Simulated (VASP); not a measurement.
# GdN (Fm-3m) in VASP: single point with PBE+U

Aim: the single point of GdN with PBE+U.

Everything below comes from runs of VASP 6.6.1. Logs are shortened: lines on timing, memory, paths and dates and some standing lists are left out, and cuts for length are marked.

## (1) The cell of the first run

The structure is cubic, space group Fm-3m (No. 225). The conventional cell has a = 5.016 Å, b = 5.016 Å, c = 5.016 Å, α = 90.00°, β = 90.00°, γ = 90.00°. Gd (site symmetry m-3m) has 6 N at 2.51 Å within 3.3 Å. Within 3.3 Å of N (site symmetry m-3m) lie 6 Gd at 2.51 Å.

## (2) Single point, PBE+U, collinear spin, ferromagnetic start

File INCAR:

```
SYSTEM = GdN
ALGO = Normal
EDIFF = 1E-6
ENCUT = 600
GGA = PE
GGA_COMPAT = .FALSE.
ISIF = 2
ISMEAR = 0
ISPIN = 2
LASPH = .TRUE.
LCHARG = .FALSE.
LDAU = .TRUE.
LDAUJ = 0 0
LDAUL = 3 -1
LDAUPRINT = 1
LDAUTYPE = 2
LDAUU = 6 0
LMAXMIX = 6
LORBIT = 11
LREAL = .FALSE.
LWAVE = .FALSE.
MAGMOM = 7 0
NBANDS = 22
NELM = 200
PREC = Accurate
SIGMA = 0.05
```

File KPOINTS:

```
k-points
0
G
  5 5 5
  0 0 0
```

File POSCAR:

```
GdN
1.0
    0.0000000000      2.5078015361      2.5078015361
    2.5078015361      0.0000000000      2.5078015361
    2.5078015361      2.5078015361      0.0000000000
Gd N
1 1
Direct
    0.5000000000      0.5000000000      0.5000000000
    0.0000000000      0.0000000000      0.0000000000
```

Potentials or basis: VASP PAW PBE potentials, release 64 (Gd, N).

Launch:

```console
cat potpaw_PBE.64/Gd/POTCAR potpaw_PBE.64/N/POTCAR > POTCAR
mpirun -np 1 vasp_std > vasp.out
```

OUTCAR:

```text
SYSTEM = GdN
   EDIFF = 1E-6
   ENCUT = 600
   GGA = PE
   ISIF = 2
   ISMEAR = 0
   ISPIN = 2
   LASPH = .TRUE.
   LORBIT = 11
   LREAL = .FALSE.
   NELM = 200
   PREC = Accurate

 ion  position               nearest neighbor table
   1  0.500  0.500  0.500-   2 2.51   2 2.51   2 2.51   2 2.51   2 2.51   2 2.51
   2  0.000  0.000  0.000-   1 2.51   1 2.51   1 2.51   1 2.51   1 2.51   1 2.51

  LATTYP: Found a face centered cubic cell.
 ALAT       =     5.0156030722

  Lattice vectors:

 A1 = (   0.0000000000,   2.5078015361,   2.5078015361)
 A2 = (   2.5078015361,   0.0000000000,   2.5078015361)
 A3 = (   2.5078015361,   2.5078015361,   0.0000000000)

Analysis of symmetry for initial positions (statically):
=====================================================================
 Subroutine PRICEL returns:
 Original cell was already a primitive cell.

 Routine SETGRP: Setting up the symmetry group for a
 face centered cubic supercell.

 Subroutine GETGRP returns: Found 48 space group operations
 (whereof 48 operations were pure point group operations)
 out of a pool of 48 trial point group operations.

The static configuration has the point symmetry O_h .

Analysis of symmetry for dynamics (positions and initial velocities):
=====================================================================
 Subroutine PRICEL returns:
 Original cell was already a primitive cell.

 Routine SETGRP: Setting up the symmetry group for a
 face centered cubic supercell.

 Subroutine GETGRP returns: Found 48 space group operations
 (whereof 48 operations were pure point group operations)
 out of a pool of 48 trial point group operations.

The dynamic configuration has the point symmetry O_h .

Analysis of structural, dynamic, and magnetic symmetry:
=====================================================================
 Subroutine PRICEL returns:
 Original cell was already a primitive cell.

 Routine SETGRP: Setting up the symmetry group for a
 face centered cubic supercell.

 Subroutine GETGRP returns: Found 48 space group operations
 (whereof 48 operations were pure point group operations)
 out of a pool of 48 trial point group operations.

The overall configuration has the point symmetry O_h .

 Subroutine INISYM returns: Found 48 space group operations
 (whereof 48 operations are pure point group operations),
 and found     1 'primitive' translations

----------------------------------------------------------------------------------------

                                     Primitive cell

  volume of cell :      31.5435

  direct lattice vectors                    reciprocal lattice vectors
     0.000000000  2.507801536  2.507801536    -0.199377819  0.199377819  0.199377819
     2.507801536  0.000000000  2.507801536     0.199377819 -0.199377819  0.199377819
     2.507801536  2.507801536  0.000000000     0.199377819  0.199377819 -0.199377819

  length of vectors
[... 113 lines left out ...]
spin component  1

  0.9918 -0.0000  0.0010 -0.0000  0.0000 -0.0000  0.0000
 -0.0000  0.9892  0.0000  0.0000 -0.0000  0.0000  0.0000
  0.0010  0.0000  0.9913  0.0000 -0.0000 -0.0000 -0.0000
 -0.0000  0.0000  0.0000  0.9926 -0.0000  0.0000 -0.0000
  0.0000 -0.0000 -0.0000 -0.0000  0.9913  0.0000 -0.0010
 -0.0000  0.0000 -0.0000  0.0000  0.0000  0.9906 -0.0000
  0.0000  0.0000 -0.0000 -0.0000 -0.0010 -0.0000  0.9918

spin component  2

  0.0076  0.0000  0.0033  0.0000 -0.0000  0.0000  0.0000
  0.0000  0.0004 -0.0000 -0.0000  0.0000 -0.0000 -0.0000
  0.0033 -0.0000  0.0059  0.0000 -0.0000  0.0000  0.0000
  0.0000 -0.0000  0.0000  0.0102 -0.0000 -0.0000 -0.0000
 -0.0000  0.0000 -0.0000 -0.0000  0.0059 -0.0000 -0.0033
  0.0000 -0.0000  0.0000 -0.0000 -0.0000  0.0034 -0.0000
  0.0000 -0.0000  0.0000 -0.0000 -0.0033 -0.0000  0.0076

 occupancies and eigenvectors

  o =  0.0004  v =  0.0000  0.0000  0.0000  0.0000  0.0000  0.0000  0.0000  0.0000 -1.0000 -0.0000  0.0000  0.0000 -0.0000 -0.0000      0.0000  0.0000  0.0000  0.0000  0.0000  0.0000  0.0000  0.0000  0.0000  0.0000  0.0000  0.0000  0.0000  0.0000
  o =  0.0034  v =  0.0000  0.0000  0.0000  0.0000  0.0000  0.0000  0.0000  0.6124  0.0000 -0.7906  0.0000 -0.0004  0.0015 -0.0003      0.0000  0.0000  0.0000  0.0000  0.0000  0.0000  0.0000  0.0000  0.0000  0.0000  0.0000  0.0000  0.0000  0.0000
  o =  0.0034  v =  0.0000  0.0000  0.0000  0.0000  0.0000  0.0000  0.0000 -0.0009 -0.0000  0.0012  0.0000  0.0026  1.0000  0.0020      0.0000  0.0000  0.0000  0.0000  0.0000  0.0000  0.0000  0.0000  0.0000  0.0000  0.0000  0.0000  0.0000  0.0000
  o =  0.0034  v =  0.0000  0.0000  0.0000  0.0000  0.0000  0.0000  0.0000  0.0003  0.0000 -0.0004  0.0000  0.7906 -0.0032  0.6124      0.0000  0.0000  0.0000  0.0000  0.0000  0.0000  0.0000  0.0000  0.0000  0.0000  0.0000  0.0000  0.0000  0.0000
  o =  0.0102  v =  0.0000  0.0000  0.0000  0.0000  0.0000  0.0000  0.0000  0.0001  0.0000  0.0001 -1.0000 -0.0001  0.0000  0.0001      0.0000  0.0000  0.0000  0.0000  0.0000  0.0000  0.0000  0.0000  0.0000  0.0000  0.0000  0.0000  0.0000  0.0000
  o =  0.0102  v =  0.0000  0.0000  0.0000  0.0000  0.0000  0.0000  0.0000 -0.7906 -0.0000 -0.6124 -0.0001 -0.0005 -0.0000  0.0007      0.0000  0.0000  0.0000  0.0000  0.0000  0.0000  0.0000  0.0000  0.0000  0.0000  0.0000  0.0000  0.0000  0.0000
  o =  0.0102  v =  0.0000  0.0000  0.0000  0.0000  0.0000  0.0000  0.0000  0.0007 -0.0000  0.0005  0.0002 -0.6124  0.0000  0.7906      0.0000  0.0000  0.0000  0.0000  0.0000  0.0000  0.0000  0.0000  0.0000  0.0000  0.0000  0.0000  0.0000  0.0000
  o =  0.9892  v =  0.0000 -1.0000 -0.0000  0.0000 -0.0000  0.0000 -0.0000  0.0000  0.0000  0.0000  0.0000  0.0000  0.0000  0.0000      0.0000  0.0000  0.0000  0.0000  0.0000  0.0000  0.0000  0.0000  0.0000  0.0000  0.0000  0.0000  0.0000  0.0000
  o =  0.9906  v =  0.6124  0.0000 -0.7906  0.0000 -0.0000  0.0000 -0.0000  0.0000  0.0000  0.0000  0.0000  0.0000  0.0000  0.0000      0.0000  0.0000  0.0000  0.0000  0.0000  0.0000  0.0000  0.0000  0.0000  0.0000  0.0000  0.0000  0.0000  0.0000
  o =  0.9906  v =  0.0000 -0.0000 -0.0000  0.0000  0.7905  0.0096  0.6123  0.0000  0.0000  0.0000  0.0000  0.0000  0.0000  0.0000      0.0000  0.0000  0.0000  0.0000  0.0000  0.0000  0.0000  0.0000  0.0000  0.0000  0.0000  0.0000  0.0000  0.0000
  o =  0.9906  v =  0.0000  0.0000  0.0000 -0.0000 -0.0076  1.0000 -0.0059  0.0000  0.0000  0.0000  0.0000  0.0000  0.0000  0.0000      0.0000  0.0000  0.0000  0.0000  0.0000  0.0000  0.0000  0.0000  0.0000  0.0000  0.0000  0.0000  0.0000  0.0000
  o =  0.9926  v = -0.7906  0.0000 -0.6124  0.0000 -0.0000  0.0000 -0.0000  0.0000  0.0000  0.0000  0.0000  0.0000  0.0000  0.0000      0.0000  0.0000  0.0000  0.0000  0.0000  0.0000  0.0000  0.0000  0.0000  0.0000  0.0000  0.0000  0.0000  0.0000
  o =  0.9926  v =  0.0000 -0.0000  0.0000 -0.0350  0.6120 -0.0000 -0.7901  0.0000  0.0000  0.0000  0.0000  0.0000  0.0000  0.0000      0.0000  0.0000  0.0000  0.0000  0.0000  0.0000  0.0000  0.0000  0.0000  0.0000  0.0000  0.0000  0.0000  0.0000
  o =  0.9926  v =  0.0000 -0.0000 -0.0000 -0.9994 -0.0214 -0.0000  0.0277  0.0000  0.0000  0.0000  0.0000  0.0000  0.0000  0.0000      0.0000  0.0000  0.0000  0.0000  0.0000  0.0000  0.0000  0.0000  0.0000  0.0000  0.0000  0.0000  0.0000  0.0000

 number of electron      23.0000004 magnetization       6.9997603

 Free energy of the ion-electron system (eV)
  ---------------------------------------------------
  ext. energy  EPLUGINS =         0.00000000
  ---------------------------------------------------
  free energy    TOTEN  =       -22.79693439 eV

  energy without entropy =      -22.79625720  energy(sigma->0) =      -22.79659580

 E-fermi :   3.5912     XC(G=0): -11.4838

 val. band max:        3.5912387132   @ k =   0.4000   0.4000   0.0000
 cond. band min:       3.8988722521   @ k =   0.0000   0.0000   0.0000
 fundamental gap:      0.3076335389
 Fermi energy:         3.5912406221

 spin component 1

 k-point     1 :       0.0000    0.0000    0.0000
  band No.  band energies     occupation
      1     -40.0699      1.00000
      2     -17.0705      1.00000
      3     -17.0705      1.00000
      4     -17.0705      1.00000
      5      -9.0947      1.00000
      6      -2.6470      1.00000
[... 239 lines left out ...]
     21      14.7639      0.00000
     22      15.6852      0.00000
 Fermi energy:         3.5912406221

 spin component 2

 k-point     1 :       0.0000    0.0000    0.0000
  band No.  band energies     occupation
      1     -36.9497      1.00000
      2     -14.8035      1.00000
      3     -14.8035      1.00000
      4     -14.8035      1.00000
      5      -9.1530      1.00000
      6       3.3318      1.00000
[... 239 lines left out ...]
     21      15.7513      0.00000
     22      16.7066      0.00000

------------------------ aborting loop because EDIFF is reached ----------------------------------------

  FORCE on cell =-STRESS in cart. coord.  units (eV):
  Direction    XX          YY          ZZ          XY          YZ          ZX
  --------------------------------------------------------------------------------------
  -------------------------------------------------------------------------------------
  Total       -0.1258477     -0.1258477     -0.1258477     -0.0000000     -0.0000000     -0.0000000
  in kB       -6.3921406     -6.3921406     -6.3921406     -0.0000000     -0.0000000     -0.0000000
  external PRESSURE =      -6.3921406 kB  Pullay stress =       0.0000000 kB

 VOLUME and BASIS-vectors are now :
 -----------------------------------------------------------------------------
  energy-cutoff  :      600.00
  volume of cell :       31.54
      direct lattice vectors                 reciprocal lattice vectors
     0.000000000  2.507801536  2.507801536    -0.199377819  0.199377819  0.199377819
     2.507801536  0.000000000  2.507801536     0.199377819 -0.199377819  0.199377819
     2.507801536  2.507801536  0.000000000     0.199377819  0.199377819 -0.199377819

 POSITION                                       TOTAL-FORCE (eV/Angst)
 -----------------------------------------------------------------------------------
      2.50780      2.50780      2.50780         0.000000      0.000000      0.000000
      0.00000      0.00000      0.00000        -0.000000     -0.000000     -0.000000
 -----------------------------------------------------------------------------------
    total drift:                                0.000000      0.000000      0.000000

  FREE ENERGIE OF THE ION-ELECTRON SYSTEM (eV)
  ---------------------------------------------------
  free  energy   TOTEN  =       -22.7969343928 eV

  energy  without entropy=      -22.7962572021  energy(sigma->0) =      -22.79659580

 total charge

# of ion       s       p       d       f       tot
--------------------------------------------------
    1        2.034   5.666   0.531   6.973  15.203
    2        1.244   2.375   0.000   0.000   3.620
--------------------------------------------------
tot          3.278   8.041   0.531   6.973  18.823

 magnetization (x)

# of ion       s       p       d       f       tot
--------------------------------------------------
    1       -0.006  -0.086   0.072   6.893   6.874
    2       -0.009  -0.108   0.000   0.000  -0.117
--------------------------------------------------
tot         -0.015  -0.193   0.072   6.893   6.757
```

Run time: 32 s. Hardware: 1 thread of Intel Xeon 8481C, shared host; peak memory 0.19 GiB.

What came out:

```yaml
Free_energy: -22.7969 eV
Pressure: -0.6 GPa
Band_gap_on_the_k_mesh: zero (filled and empty bands overlap)
Net_moment: 7.00 μB per cell
Site_moments: Gd +6.87; N -0.12 μB
Valence_electrons_inside_the_program's_atomic_spheres: Gd 15.20; N 3.62
```

Levels at points of the mesh, in eV from the Fermi level:
Spin up:
```
           k point  band 13  band 14  band 15  band 16  band 17  band 18
(0.00, 0.00, 0.00)     0.31     0.31     0.31     2.70     2.70     2.70
```
Spin down:
| k point | band 6 | band 7 | band 8 | band 9 | band 10 | band 11 |
| --- | --- | --- | --- | --- | --- | --- |
| (0.00, 0.00, 0.00) | -0.26 | -0.26 | -0.26 | 3.51 | 3.51 | 3.51 |

Eigenvalues of the final occupation matrices:
| site | spin | trace | eigenvalues |
| --- | --- | --- | --- |
| site 1 f | 1 | 6.94 | 0.99 0.99 0.99 0.99 0.99 0.99 0.99 |
| site 1 f | 2 | 0.04 | 0.00 0.00 0.00 0.00 0.01 0.01 0.01 |

Caveat: the k points lie up to 0.43 Å⁻¹ apart; spin-orbit coupling is left out, which moves the levels of the heavy elements; a cell with one magnetic atom can't hold antiferromagnetic order, which such compounds often take. The state reached can hang on the start; a lower one may exist.

The gap in the log of VASP goes by the Fermi energy; the results here count the filled bands.